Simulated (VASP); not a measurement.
# TmGa3Hg3As2N4 (P1) in VASP: notebook

The runs below take TmGa3Hg3As2N4 through single point, with PBE.

Everything below comes from runs of VASP 6.6.1. Logs are shortened: lines on timing, memory, paths and dates and some standing lists are left out, and cuts for length are marked.

## (1) The cell of the first run

The typed cell holds 13 atoms: a = 3.363 Å, b = 8.241 Å, c = 9.982 Å, α = 105.61°, β = 91.80°, γ = 90.18°.

## (2) Single point, PBE

INCAR

```
SYSTEM = TmGa3Hg3As2N4
ALGO = Normal
EDIFF = 1E-6
ENCUT = 600
GGA = PE
GGA_COMPAT = .FALSE.
ISIF = 2
ISMEAR = 0
LASPH = .TRUE.
LCHARG = .FALSE.
LMAXMIX = 6
LREAL = .FALSE.
LWAVE = .FALSE.
NBANDS = 69
NELM = 200
PREC = Accurate
SIGMA = 0.2
```

KPOINTS

```
k-points
0
G
  6 4 2
  0 0 0
```

POSCAR

```
TmGa3Hg3As2N4
1.0
    3.3629350501      0.0034637914      0.0297657967
   -0.0355090795      8.2407281980      0.0576358267
   -0.3959297868     -2.7549983427      9.5863206190
Tm Ga Hg As N
1 3 3 2 4
Direct
    0.2956928369      0.8245882003      0.6887104328
    0.2826464822      0.2108833718      0.5577952307
    0.7733826166      0.8554137107      0.4503289595
    0.7778876411      0.4578203924      0.4945388217
    0.6109791204      0.7530600149      0.1913542683
    0.2778673461      0.2545486033      0.1902114572
    0.8091960189      0.4053770595      0.8659852031
    0.2966924087      0.1545404174      0.9294049116
    0.3238720022      0.6884240289      0.9374037409
    0.7901880760      0.3180216395      0.6283749310
    0.7846157088      0.6966353673      0.5745713901
    0.2782107556      0.9729723113      0.5295280393
    0.2691299864      0.3512828025      0.4060665839
```

Potentials or basis: VASP PAW PBE potentials, release 64 (Tm_3, Ga_d, Hg, As, N), 4f in core.

Started as:

```console
$ cat potpaw_PBE.64/Tm_3/POTCAR potpaw_PBE.64/Ga_d/POTCAR potpaw_PBE.64/Hg/POTCAR potpaw_PBE.64/As/POTCAR potpaw_PBE.64/N/POTCAR > POTCAR
$ mpirun -np 1 vasp_std > vasp.out
```

OUTCAR:

```text
SYSTEM = TmGa3Hg3As2N4
   EDIFF = 1E-6
   ENCUT = 600
   GGA = PE
   ISIF = 2
   ISMEAR = 0
   LASPH = .TRUE.
   LREAL = .FALSE.
   NELM = 200
   PREC = Accurate

 ion  position               nearest neighbor table
   1  0.296  0.825  0.689-  11 2.14  11 2.14  12 2.25   3 2.98   3 2.98   9 2.99   8 3.11
   2  0.283  0.211  0.558-  12 1.90  10 1.94  10 1.94  13 2.14   4 2.84   4 2.84
   3  0.773  0.855  0.450-  12 1.98  12 2.00  11 2.03   5 2.54   1 2.98   1 2.98
   4  0.778  0.458  0.495-  11 1.91  10 1.98  13 1.99  13 1.99   2 2.84   2 2.84
   5  0.611  0.753  0.191-   3 2.54   9 2.60   7 3.79
   6  0.278  0.255  0.190-  13 2.09   8 2.51
   7  0.809  0.405  0.866-  10 2.28   9 2.80   9 2.82   8 2.83   8 2.90   5 3.79
   8  0.297  0.155  0.929-   6 2.51   7 2.83   7 2.90   1 3.11
   9  0.324  0.688  0.937-   5 2.60   7 2.80   7 2.82   1 2.99
  10  0.790  0.318  0.628-   2 1.94   2 1.94   4 1.98   7 2.28
  11  0.785  0.697  0.575-   4 1.91   3 2.03   1 2.14   1 2.14
  12  0.278  0.973  0.530-   2 1.90   3 1.98   3 2.00   1 2.25
  13  0.269  0.351  0.406-   4 1.99   4 1.99   6 2.09   2 2.14

  LATTYP: Found a triclinic cell.
 ALAT       =    10.4327935173
 B/A-ratio  =     0.3223555183
 C/A-ratio  =     0.7899136733
 COS(alpha) =     0.0032168416
 COS(beta)  =     0.2585092079
 COS(gamma) =     0.2922672093

  Lattice vectors:

 A1 = (  -2.9670052633,   2.7515345513,  -9.6160864157)
 A2 = (  -3.3629350501,  -0.0034637914,  -0.0297657967)
 A3 = (  -0.0355090795,   8.2407281980,   0.0576358267)

Analysis of symmetry for initial positions (statically):
=====================================================================
 Subroutine PRICEL returns:
 Original cell was already a primitive cell.

 Routine SETGRP: Setting up the symmetry group for a
 triclinic supercell.

 Subroutine GETGRP returns: Found  1 space group operations
 (whereof  1 operations were pure point group operations)
 out of a pool of  2 trial point group operations.

The static configuration has the point symmetry C_1 .

Analysis of symmetry for dynamics (positions and initial velocities):
=====================================================================
 Subroutine PRICEL returns:
 Original cell was already a primitive cell.

 Routine SETGRP: Setting up the symmetry group for a
 triclinic supercell.

 Subroutine GETGRP returns: Found  1 space group operations
 (whereof  1 operations were pure point group operations)
 out of a pool of  2 trial point group operations.

The dynamic configuration has the point symmetry C_1 .

 Subroutine INISYM returns: Found  1 space group operations
 (whereof  1 operations are pure point group operations),
 and found     1 'primitive' translations

----------------------------------------------------------------------------------------

                                     Primitive cell

  volume of cell :     266.3011

  direct lattice vectors                    reciprocal lattice vectors
     3.362935050  0.003463791  0.029765797     0.297246371  0.001192566  0.012619462
    -0.035509079  8.240728198  0.057635827    -0.000432630  0.121103342  0.034785840
    -0.395929787 -2.754998343  9.586320619    -0.000920357 -0.000731812  0.104066983

  length of vectors
     3.363068562  8.241006250  9.982200122     0.297516518  0.126001037  0.104073625

  position of ions in fractional coordinates (direct lattice)
     0.295692837  0.824588200  0.688710433
     0.282646482  0.210883372  0.557795231
     0.773382617  0.855413711  0.450328959
     0.777887641  0.457820392  0.494538822
     0.610979120  0.753060015  0.191354268
     0.277867346  0.254548603  0.190211457
     0.809196019  0.405377059  0.865985203
     0.296692409  0.154540417  0.929404912
     0.323872002  0.688424029  0.937403741
     0.790188076  0.318021640  0.628374931
     0.784615709  0.696635367  0.574571390
     0.278210756  0.972972311  0.529528039
     0.269129986  0.351282803  0.406066584

  ion indices of the primitive-cell ions
   primitive index   ion index
                 1           1
                 2           2
                 3           3
                 4           4
                 5           5
                 6           6
                 7           7
                 8           8
                 9           9
                10          10
                11          11
                12          12
                13          13

----------------------------------------------------------------------------------------

 KPOINTS: k-points

Automatic generation of k-mesh.
 Grid dimensions read from file:
 generate k-points for:    6    4    2

 Generating k-lattice:

  Cartesian coordinates                     Fractional coordinates (reciprocal lattice)
     0.049541062  0.000198761  0.002103244     0.166666667 -0.000000000  0.000000000
    -0.000108157  0.030275836  0.008696460     0.000000000  0.250000000  0.000000000
    -0.000460179 -0.000365906  0.052033491     0.000000000 -0.000000000  0.500000000

  Length of vectors
     0.049586086  0.031500259  0.052036813

  Shift w.r.t. Gamma in fractional coordinates (k-lattice)
     0.000000000  0.000000000  0.000000000

 Subroutine IBZKPT returns following result:
 ===========================================

 Found     28 irreducible k-points:

 Following reciprocal coordinates:
            Coordinates               Weight
  0.000000  0.000000  0.000000      1.000000
  0.166667 -0.000000 -0.000000      2.000000
  0.333333  0.000000 -0.000000      2.000000
  0.500000  0.000000  0.000000      1.000000
  0.000000  0.250000  0.000000      2.000000
  0.166667  0.250000  0.000000      2.000000
[... 16 lines left out ...]
 -0.333333  0.250000  0.500000      2.000000
 -0.166667  0.250000  0.500000      2.000000
 [... further k-points ...]
   k-points           NKPTS =     28   k-points in BZ     NKDIM =     28   number of bands    NBANDS=     69
   number of dos      NEDOS =    301   number of ions     NIONS =     13
   total plane-waves  NPLWV = 156800
   dimension x,y,z NGX =    28 NGY =   70 NGZ =   80
   dimension x,y,z NGXF=    56 NGYF=  140 NGZF=  160
   ions per type =               1   3   3   2   4
   NGX,Y,Z   is equivalent  to a cutoff of  13.84, 14.12, 13.32 a.u.
   NGXF,Y,Z  is equivalent  to a cutoff of  27.68, 28.24, 26.65 a.u.
 SYSTEM =  TmGa3Hg3As2N4
   PREC   = accura    normal or accurate (medium, high low for compatibility)
   ISTART =      0    job   : 0-new  1-cont  2-samecut
   ICHARG =      2    charge: 1-file 2-atom 10-const
   ISPIN  =      1    spin polarized calculation?
   LNONCOLLINEAR =      F non collinear calculations
   LSORBIT =      F    spin-orbit coupling
   LASPH  =      T    aspherical Exc in radial PAW
   ENCUT  =  600.0 eV  44.10 Ry    6.64 a.u.   6.72 16.46 19.94*2*pi/ulx,y,z
   NELM   =    200;   NELMIN=  2; NELMDL= -5     # of ELM steps
   EDIFF  = 0.1E-05   stopping-criterion for ELM
   LREAL  =      F    real-space projection
   EDIFFG = 0.1E-04   stopping-criterion for IOM
   NSW    =      0    number of steps for IOM
   IBRION =     -1    ionic relax: 0-MD 1-quasi-New 2-CG
   NFREE  =      0    steps in history (QN), initial steepest desc. (CG)
   ISIF   =      2    stress and relaxation
   ISYM   =      2    0-nonsym 1-usesym 2-fastsym
   POTIM  = 0.5000    time-step for ionic-motion
   TEBEG  =    0.0;   TEEND  =   0.0 temperature during run
   PSTRESS=    0.0 pullay stress
   NELECT =     114.0000    total number of electrons
   NUPDOWN=      -1.0000    fix difference up-down
   EMIN   =  10.00;   EMAX   =-10.00  energy-range for DOS
   EFERMI =   0.00;   METHOD = LEGACY
   ISMEAR =     0;   SIGMA  =   0.20  broadening in eV -4-tet -1-fermi 0-gaus
   EFERMI_NEDOS =   21; number of points for ismear=-14 and -15
   IALGO  =     38    algorithm
   IMIX   =      4    mixing-type and parameters
     AMIX     =   0.40;   BMIX     =  1.00
     AMIX_MAG =   1.60;   BMIX_MAG =  1.00
  volume/ion in A,a.u.               =      20.48       138.24
  Fermi-wavevector in a.u.,A,eV,Ry     =   1.233821  2.331583 20.712338  1.522314
  Thomas-Fermi vector in A             =   2.368536
   LORBIT       =      0    0 simple, 1 ext, 2 COOP (PROOUT), +10 PAW based schemes
   GGA     = PE    functional components
   LHFCALC =     F    Hartree Fock is set to
   AEXX    =    0.0000 exact exchange contribution
   IVDW    =     0    specifies the selected vdW correction
   LEPSILON=     F    determine dielectric tensor
   LRPA    =     F    only Hartree local field effects (RPA)
 non-spin polarized calculation
 Gauss-broadening in eV      SIGMA  =   0.20
  energy-cutoff  :      600.00
  volume of cell :      266.30
 maximum number of plane-waves:      8924
   NGX = 13   NGY = 33   NGZ = 39

 number of electron     114.0000005 magnetization

 Free energy of the ion-electron system (eV)
  ---------------------------------------------------
  ext. energy  EPLUGINS =         0.00000000
  ---------------------------------------------------
  free energy    TOTEN  =       -58.10919306 eV

  energy without entropy =      -58.06830060  energy(sigma->0) =      -58.08874683

 E-fermi :   2.7718     XC(G=0):  -9.5909

 val. band max:        2.7064037069   @ k =  -0.1667   0.2500   0.0000
 cond. band min:       2.8368481138   @ k =   0.1667   0.5000   0.5000
 fundamental gap:      0.1304444069
 Fermi energy:         2.7717522934

 k-point     1 :       0.0000    0.0000    0.0000
  band No.  band energies     occupation
      1     -22.0700      2.00000
      2     -21.9952      2.00000
      3     -21.8101      2.00000
      4     -12.9316      2.00000
      5     -12.6186      2.00000
      6     -12.5055      2.00000
[... 61 lines left out ...]
     68       7.7008      0.00000
     69       8.0067      0.00000

 k-point     2 :       0.1667   -0.0000   -0.0000
  band No.  band energies     occupation
      1     -22.0754      2.00000
      2     -21.9836      2.00000
      3     -21.9358      2.00000
      4     -12.8219      2.00000
      5     -12.5782      2.00000
      6     -12.4738      2.00000
[... 61 lines left out ...]
     68       7.8920      0.00000
     69       8.0053      0.00000

 k-point     3 :       0.3333    0.0000   -0.0000
  band No.  band energies     occupation
      1     -22.3039      2.00000
      2     -21.9711      2.00000
      3     -21.9403      2.00000
      4     -12.6682      2.00000
      5     -12.4880      2.00000
      6     -12.4244      2.00000
[... 1501 lines left out ...]
     68       7.3425      0.00000
     69       7.6455      0.00000

 k-point    24 :      -0.1667    0.2500    0.5000
  band No.  band energies     occupation
      1     -22.0754      2.00000
      2     -21.9836      2.00000
      3     -21.9358      2.00000
      4     -12.8148      2.00000
      5     -12.5735      2.00000
      6     -12.4750      2.00000
[... 61 lines left out ...]
     68       7.7631      0.00000
     69       8.0710      0.00000

 [... further k-points ...]
[... 5 lines left out ...]
  --------------------------------------------------------------------------------------
  -------------------------------------------------------------------------------------
  Total        0.9713870      0.7073841      1.2013815      0.0035806      0.0404253      0.0087552
  in kB        5.8442640      4.2559139      7.2280057      0.0215424      0.2432155      0.0526748
  external PRESSURE =       5.7760612 kB  Pullay stress =       0.0000000 kB

 VOLUME and BASIS-vectors are now :
 -----------------------------------------------------------------------------
  energy-cutoff  :      600.00
  volume of cell :      266.30
      direct lattice vectors                 reciprocal lattice vectors
     3.362935050  0.003463791  0.029765797     0.297246371  0.001192566  0.012619462
    -0.035509079  8.240728198  0.057635827    -0.000432630  0.121103342  0.034785840
    -0.395929787 -2.754998343  9.586320619    -0.000920357 -0.000731812  0.104066983

 POSITION                                       TOTAL-FORCE (eV/Angst)
 -----------------------------------------------------------------------------------
      0.69243      4.89884      6.65853         0.006772      0.042650      0.224249
      0.72219      0.20209      5.36777         0.001318     -0.012753      0.010830
      2.39216      5.81126      4.38932         0.007478      0.013962     -0.018015
      2.40393      2.41301      4.79035         0.001225      0.007206     -0.011138
      1.95218      5.68070      1.89597        -0.004469      0.014420      0.006402
      0.85010      1.57460      1.84637         0.006578     -0.030002     -0.113291
      2.36401      0.95762      8.34906        -0.001363      0.000822      0.056735
      0.62429     -1.28596      8.92731        -0.004605     -0.003733     -0.045695
      0.69357      3.09169      9.03557         0.006200      0.008080     -0.007010
      2.39727      0.89230      6.06565        -0.000565     -0.015889     -0.062678
      2.38638      4.16056      5.57153        -0.002089     -0.138479     -0.154199
      0.69140      6.56012      5.14058        -0.005940      0.085088     -0.033976
      0.73182      1.77705      3.92094        -0.010540      0.028627      0.147785
 -----------------------------------------------------------------------------------
    total drift:                                0.000224      0.000108     -0.000571

  FREE ENERGIE OF THE ION-ELECTRON SYSTEM (eV)
  ---------------------------------------------------
  free  energy   TOTEN  =       -58.1091930577 eV

  energy  without entropy=      -58.0683005962  energy(sigma->0) =      -58.08874683
```

It took 9.8 min on 1 thread of Intel Xeon 6975P-C (Granite Rapids), shared host; peak memory 0.8 GiB.

What came out:

| Property | Result |
| --- | --- |
| Free energy | -58.1092 eV |
| Pressure | 0.6 GPa |
| Largest force | 0.228 eV/Å |
| Band gap on the k mesh | zero (bands 57 and 58 overlap by 2.02 eV) |

Forces in eV/Å, atoms in the order of the input:
```
Tm   0.007  0.043  0.224
Ga   0.001 -0.013  0.011
Ga   0.007  0.014 -0.018
Ga   0.001  0.007 -0.011
Hg  -0.004  0.014  0.006
Hg   0.007 -0.030 -0.113
Hg  -0.001  0.001  0.057
As  -0.005 -0.004 -0.046
As   0.006  0.008 -0.007
N   -0.001 -0.016 -0.063
N   -0.002 -0.138 -0.154
N   -0.006  0.085 -0.034
N   -0.011  0.029  0.148
```

Levels at points of the mesh, in eV from the Fermi level:
```tsv
k point	band 53	band 54	band 55	band 56	band 57	band 58	band 59	band 60	band 61	band 62
(0.00, 0.00, 0.00)	-1.41	-1.23	-1.19	-0.73	0.80	1.15	1.55	1.72	2.28	2.75
(0.50, 0.00, 0.00)	-2.21	-1.99	-1.52	-1.32	-1.13	0.44	1.10	1.25	1.61	2.11
(0.00, 0.50, 0.00)	-1.75	-1.46	-1.27	-0.85	0.97	1.74	1.97	2.16	2.25	2.84
(0.50, 0.50, 0.00)	-1.66	-1.58	-1.34	-1.12	-1.04	-0.26	1.05	1.29	1.48	2.13
(0.00, 0.00, 0.50)	-1.38	-1.20	-0.84	-0.69	0.76	1.12	1.60	1.76	1.90	2.34
(0.50, 0.00, 0.50)	-2.13	-1.79	-1.68	-1.57	-1.25	0.41	1.13	1.43	1.88	2.45
(0.00, 0.50, 0.50)	-1.75	-1.37	-1.29	-0.75	1.21	1.58	1.89	2.09	2.30	2.59
(0.50, 0.50, 0.50)	-1.85	-1.68	-1.60	-1.29	-1.15	-0.24	1.05	1.49	1.80	2.27
```

Caveat: spin-orbit coupling is left out, which moves the levels of the heavy elements; the 4f electrons are frozen in the core, so they carry no moment and show no levels; the run has no spin polarisation.

## (3) Single point, PBE (18.64 Å³/atom)

This run uses another cell than the first one, of 18.64 Å³/atom.

INCAR

```
SYSTEM = TmGa3Hg3As2N4
ALGO = Normal
EDIFF = 1E-6
ENCUT = 600
GGA = PE
GGA_COMPAT = .False.
ISIF = 2
ISMEAR = 0
KPAR = 4
LASPH = .True.
LCHARG = .False.
LMAXMIX = 6
LREAL = .False.
LWAVE = .False.
NBANDS = 69
NELM = 200
PREC = Accurate
SIGMA = 0.1
```

KPOINTS

```
k-points
0
Gamma
  10 4 4
  0 0 0
```

POSCAR

```
TmGa3Hg3As2N4
1.0
    3.2794549142      0.0667419897     -0.0416351969
    0.1048165643      7.9666876738      0.6267449501
   -0.6307087824     -2.0020498768      9.1290740959
Tm Ga Hg As N
1 3 3 2 4
Direct
    0.3901029894      0.8024550267      0.6896755783
    0.3026324240      0.2253237466      0.5700070273
    0.8141465688      0.8879933848      0.4438940207
    0.7742029583      0.4724635990      0.4794726921
    0.6255069677      0.7926226184      0.1812017631
    0.2555089322      0.2326332745      0.1910350947
    0.7172650826      0.3796563203      0.8792161643
    0.2479969598      0.0981450797      0.9347513122
    0.1828457013      0.6663983054      0.9455969031
    0.8087515616      0.3302149494      0.6396466951
    0.8673563480      0.6975440877      0.5620531159
    0.3225963137      0.9893999519      0.5324338677
    0.2614481922      0.3687175754      0.3952897358
```

Potentials or basis: VASP PAW PBE potentials, release 64 (Tm_3, Ga_d, Hg, As, N), 4f in core.

Started as:

```console
$ cat potpaw_PBE.64/Tm_3/POTCAR potpaw_PBE.64/Ga_d/POTCAR potpaw_PBE.64/Hg/POTCAR potpaw_PBE.64/As/POTCAR potpaw_PBE.64/N/POTCAR > POTCAR
$ mpirun -np 4 vasp_std > vasp.out
```

It took 6.8 min on 4 MPI ranks of Intel Xeon 6975P-C (Granite Rapids), shared host; peak memory 1.5 GiB.

It converged, with:

```yaml
Free_energy: -57.8226 eV
Pressure: 4.5 GPa
Largest_force: 0.274 eV/Å
Band_gap_on_the_k_mesh: zero (bands 57 and 58 overlap by 2.07 eV)
```

Forces in eV/Å, atoms in the order of the input:
```
Tm   0.006  0.035  0.272
Ga   0.003 -0.022  0.004
Ga   0.003  0.016 -0.006
Ga   0.008  0.016 -0.020
Hg   0.010  0.007  0.011
Hg   0.004 -0.050 -0.112
Hg  -0.018 -0.007  0.052
As   0.002 -0.031 -0.051
As  -0.019  0.007 -0.006
N    0.013 -0.012 -0.055
N    0.008 -0.128 -0.207
N   -0.007  0.100 -0.044
N   -0.012  0.069  0.162
```

Stress tensor (GPa, compression positive):
```
 4.39  0.01 -0.04
 0.01  4.22  0.13
-0.04  0.13  4.82
```

Levels at points of the mesh, in eV from the Fermi level:
```csv
k point,band 53,band 54,band 55,band 56,band 57,band 58,band 59,band 60,band 61,band 62
"(0.00, 0.00, 0.00)",-1.42,-1.05,-1.00,-0.48,1.04,1.37,1.50,1.88,2.54,2.93
"(0.50, 0.00, 0.00)",-2.03,-1.86,-1.64,-1.17,-0.96,0.24,1.26,1.48,1.86,2.35
"(0.00, 0.50, 0.00)",-1.51,-1.37,-1.07,-0.76,1.14,1.82,2.13,2.25,2.94,3.26
"(0.50, 0.50, 0.00)",-1.56,-1.40,-1.26,-1.05,-0.72,-0.51,0.99,1.30,1.75,2.17
"(0.00, 0.00, 0.50)",-1.23,-1.01,-0.59,-0.48,0.86,1.41,1.67,1.81,1.92,2.62
"(0.50, 0.00, 0.50)",-1.91,-1.76,-1.47,-1.40,-1.11,0.11,1.43,1.54,2.07,2.55
"(0.00, 0.50, 0.50)",-1.51,-1.18,-1.05,-0.67,1.39,1.90,2.08,2.18,2.50,2.82
"(0.50, 0.50, 0.50)",-1.79,-1.62,-1.40,-1.17,-0.89,-0.54,0.75,1.65,2.19,2.40
```

Caveat: the cell stands under pressure; spin-orbit coupling is left out, which moves the levels of the heavy elements; the 4f electrons are frozen in the core, so they carry no moment and show no levels; the run has no spin polarisation.
